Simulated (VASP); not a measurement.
Input of a VASP 6.6.1 run:

File POSCAR:

```
BaTiO3
1.0
    3.9806000000      0.0000000000      0.0000000000
    0.0000000000      2.8355000000      2.8452000000
    0.0000000000     -2.8355000000      2.8452000000
Ba Ti O
1 1 3
Direct
    0.0000000000      0.0000000000      0.0000000000
    0.5000000000      0.5143000000      0.5143000000
    0.0000000000      0.4890000000      0.4890000000
    0.5000000000      0.5044300000      0.9922300000
    0.5000000000      0.9922300000      0.5044300000
```

INCAR.step1

```
PREC = Accurate ; ENCUT = 660
ISMEAR = -1 ; SIGMA = 0.1
LREAL = False ; LASPH = True
NELM = 200 ; ISPIN = 2
MAGMOM = 0 0.1 0 0 0 ; LMAXMIX = 4
LDAU = True ; LDAUTYPE = 2
LDAUL = -1 2 -1 ; LDAUU = 0 3 0
LDAUJ = 0 0 0 ; NBANDS = 32
GGA = PE ; ALGO = Normal
EDIFF = 1E-5 ; LWAVE = True
LCHARG = False ; GGA_COMPAT = False
```

The input INCAR.step2:

```
PREC = Accurate ; ENCUT = 660
EDIFF = 1E-6 ; ISMEAR = -1
SIGMA = 0.1 ; LREAL = False
LASPH = True ; NELM = 200
ALGO = Normal ; ISIF = 2
LWAVE = False ; LCHARG = False
ISPIN = 2 ; MAGMOM = 0 0.1 0 0 0
LORBIT = 11 ; LMAXMIX = 4
LDAU = True ; LDAUTYPE = 2
LDAUL = -1 2 -1 ; LDAUU = 0 3 0
LDAUJ = 0 0 0 ; LDAUPRINT = 1
METAGGA = R2SCAN ; LMIXTAU = True
NBANDS = 32 ; ISTART = 1
GGA_COMPAT = False
```

File KPOINTS:

```
Automatic mesh
0
Gamma
  5 5 5
```

Potentials or basis: VASP PAW PBE potentials, release 64 (Ba_sv, Ti_sv, O).

Launch:

```bash
$ cat potpaw_PBE.64/Ba_sv/POTCAR potpaw_PBE.64/Ti_sv/POTCAR potpaw_PBE.64/O/POTCAR > POTCAR
$ cp INCAR.step1 INCAR
$ mpirun -np 1 vasp_std > vasp.out
$ cp INCAR.step2 INCAR
$ mpirun -np 1 vasp_std > vasp.out
```

(1) Estimate the pressure.

(2) What does it give for the largest force?

Results:

(1) 3.8 GPa.

(2) 0.420 eV/Å.

Caveat: the cell stands under pressure; the PAW data sets were made with another functional, which shifts forces and pressure a little.

The r2SCAN+U single point behind this (5 atoms in its input) took 10 min (wall time) on one MPI rank of virtual AMD Turin. The host was shared with other jobs.
